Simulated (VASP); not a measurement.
# AcSe (P6_3/mmc) in VASP: notebook, part 2 of 2

VASP 6.6.1. The steps go on from the part before.

## 4. Single point, PBE

This run uses another cell than the first one, of 33.71 Å³/atom.

INCAR

```
SYSTEM = AcSe
ALGO = Normal
EDIFF = 1E-6
ENCUT = 520
GGA = PE
ISIF = 2
ISMEAR = 0
LASPH = .True.
LCHARG = .False.
LREAL = .False.
LWAVE = .False.
NBANDS = 25
NELM = 100
PREC = Accurate
SIGMA = 0.05
```

KPOINTS

```
k-points
0
Gamma
  4 4 4
  0 0 0
```

POSCAR

```
AcSe
1.0
    4.8162753993      0.0000000000      0.0000000000
   -2.4081376997      4.1710168474      0.0000000000
    0.0000000000      0.0000000000      6.7127087909
Ac Se
2 2
Direct
    0.0000000000      0.0000000000      0.0000000000
    0.0000000000      0.0000000000      0.5000000000
    0.3333333333      0.6666666667      0.2500000000
    0.6666666667      0.3333333333      0.7500000000
```

Potentials or basis: VASP PAW PBE potentials, release 64 (Ac, Se).

Run with:

```
> cat potpaw_PBE.64/Ac/POTCAR potpaw_PBE.64/Se/POTCAR > POTCAR
> mpirun -np 1 vasp_std > vasp.out
```

OUTCAR:

```text
SYSTEM = AcSe
   EDIFF = 1E-6
   ENCUT = 520
   GGA = PE
   ISIF = 2
   ISMEAR = 0
   LASPH = .True.
   LREAL = .False.
   NELM = 100
   PREC = Accurate

 ion  position               nearest neighbor table
   1  0.000  0.000  0.000-   2 3.36   2 3.36
   2  0.000  0.000  0.500-   1 3.36   1 3.36
   3  0.333  0.667  0.250-
   4  0.667  0.333  0.750-

  LATTYP: Found a hexagonal cell.
 ALAT       =     4.8162753993
 C/A-ratio  =     1.3937551810

  Lattice vectors:

 A1 = (   4.8162753993,   0.0000000000,   0.0000000000)
 A2 = (  -2.4081376997,   4.1710168474,   0.0000000000)
 A3 = (   0.0000000000,   0.0000000000,   6.7127087909)

Analysis of symmetry for initial positions (statically):
=====================================================================
 Subroutine PRICEL returns:
 Original cell was already a primitive cell.

 Routine SETGRP: Setting up the symmetry group for a
 hexagonal supercell.

[... 155 lines left out ...]
  ---------------------------------------------------
  free energy    TOTEN  =       -21.13277952 eV

  energy without entropy =      -21.12840519  energy(sigma->0) =      -21.13059236

 E-fermi :   6.4090     XC(G=0):  -9.3096

 val. band max:        6.3251872178   @ k =   0.0000   0.0000   0.2500
 cond. band min:       6.4325395415   @ k =   0.2500   0.0000   0.2500
 fundamental gap:      0.1073523237
 Fermi energy:         6.4089508272

 k-point     1 :       0.0000    0.0000    0.0000
  band No.  band energies     occupation
      1     -29.8568      2.00000
      2     -29.6311      2.00000
      3     -11.0959      2.00000
      4      -9.7188      2.00000
      5      -9.7188      2.00000
      6      -9.3217      2.00000
[... 325 lines left out ...]
     24       8.6680      0.00000
     25       9.5350      0.00000

------------------------ aborting loop because EDIFF is reached ----------------------------------------

  FORCE on cell =-STRESS in cart. coord.  units (eV):
  Direction    XX          YY          ZZ          XY          YZ          ZX
  --------------------------------------------------------------------------------------
  -------------------------------------------------------------------------------------
  Total       -2.6223593     -2.6223593      8.1619069      0.0000000      0.0000000      0.0000000
  in kB      -31.1567193    -31.1567193     96.9730727      0.0000000      0.0000000      0.0000000
  external PRESSURE =      11.5532114 kB  Pullay stress =       0.0000000 kB

 VOLUME and BASIS-vectors are now :
 -----------------------------------------------------------------------------
  energy-cutoff  :      520.00
  volume of cell :      134.85
      direct lattice vectors                 reciprocal lattice vectors
     4.816275399  0.000000000  0.000000000     0.207629323  0.119874845  0.000000000
    -2.408137700  4.171016847  0.000000000     0.000000000  0.239749691  0.000000000
     0.000000000  0.000000000  6.712708791     0.000000000  0.000000000  0.148971158

 POSITION                                       TOTAL-FORCE (eV/Angst)
 -----------------------------------------------------------------------------------
      0.00000      0.00000      0.00000        -0.000000      0.000000      0.000000
      0.00000      0.00000      3.35635        -0.000000      0.000000      0.000000
     -0.00000      2.78068      1.67818         0.000000      0.000000     -0.000000
      2.40814      1.39034      5.03453        -0.000000     -0.000000      0.000000
 -----------------------------------------------------------------------------------
    total drift:                               -0.000000      0.000000     -0.000000

  FREE ENERGIE OF THE ION-ELECTRON SYSTEM (eV)
  ---------------------------------------------------
  free  energy   TOTEN  =       -21.1327795245 eV

  energy  without entropy=      -21.1284051949  energy(sigma->0) =      -21.13059236
```

stdout:

```text
POSCAR found type information on POSCAR AcSe
 POSCAR found :  2 types and       4 ions
 scaLAPACK will be used
 LDA part: xc-table for (Slater+PW92), standard interpolation
 POSCAR, INCAR and KPOINTS ok, starting setup
 FFT: planning ... GRIDC
 FFT: planning ... GRID_SOFT
 FFT: planning ... GRID
 WAVECAR not read
 entering main loop
```

It took 46 s on 1 thread of Intel Xeon Platinum 8259CL at 2.50GHz (Skylake/Cascade Lake), shared host; peak memory 0.26 GiB.

What came out:

```
Free energy            : -21.1328 eV
Pressure               : 1.2 GPa
Band gap on the k mesh : zero (bands 17 and 18 overlap by 1.15 eV)
```

Stress tensor (GPa, compression positive):
```
-3.12  0.00  0.00
 0.00 -3.12  0.00
 0.00  0.00  9.70
```

Levels at points of the mesh, in eV from the Fermi level:
| k point | band 14 | band 15 | band 16 | band 17 | band 18 | band 19 | band 20 | band 21 |
| --- | --- | --- | --- | --- | --- | --- | --- | --- |
| (0.00, 0.00, 0.00) | -3.25 | -3.25 | -2.96 | -1.49 | -0.39 | -0.39 | -0.12 | 0.91 |
| (0.50, 0.00, 0.00) | -3.57 | -3.52 | -3.44 | -1.58 | 0.66 | 1.71 | 1.89 | 2.05 |
| (0.00, 0.00, 0.50) | -4.15 | -4.15 | -4.15 | 0.75 | 0.75 | 0.75 | 0.75 | 1.32 |
| (0.50, 0.00, 0.50) | -3.97 | -3.56 | -3.56 | 0.45 | 0.45 | 2.06 | 2.06 | 2.19 |

Caveat: the k points lie up to 0.38 Å⁻¹ apart, too coarse for converged energies and pressures of a metal; spin-orbit coupling is left out, which moves the levels of the heavy elements.

## 5. Overview

```csv
task,cell,k mesh,cutoff (eV),gap on the mesh (eV),pressure (GPa)
single point,"a = 4.283, b = 4.283, c = 8.068 Å, angles 90.0, 90.0, 120.0°, 4 atoms",10 × 10 × 4,520,none,0.5
relaxation of shape and atoms at fixed volume,"relaxed from a = 4.179, b = 4.179, c = 8.476 Å, angles 90.0, 90.0, 120.0°, 4 atoms",10 × 10 × 4,600,none,0.5
single point,"a = 4.816, b = 4.816, c = 6.713 Å, angles 90.0, 90.0, 120.0°, 4 atoms",4 × 4 × 4,520,none,1.2
```

Alike in all rows: level PBE; potentials or basis VASP PAW PBE potentials, release 64 (Ac, Se); no spin polarisation; smearing gaussian 0.05 eV.

Caveats: some runs use coarse meshes; spin-orbit coupling is left out, which moves the levels of the heavy elements.

Absolute energies hang on the potentials; compare differences alone.

The gap in the log of VASP goes by the Fermi energy; the results here count the filled bands.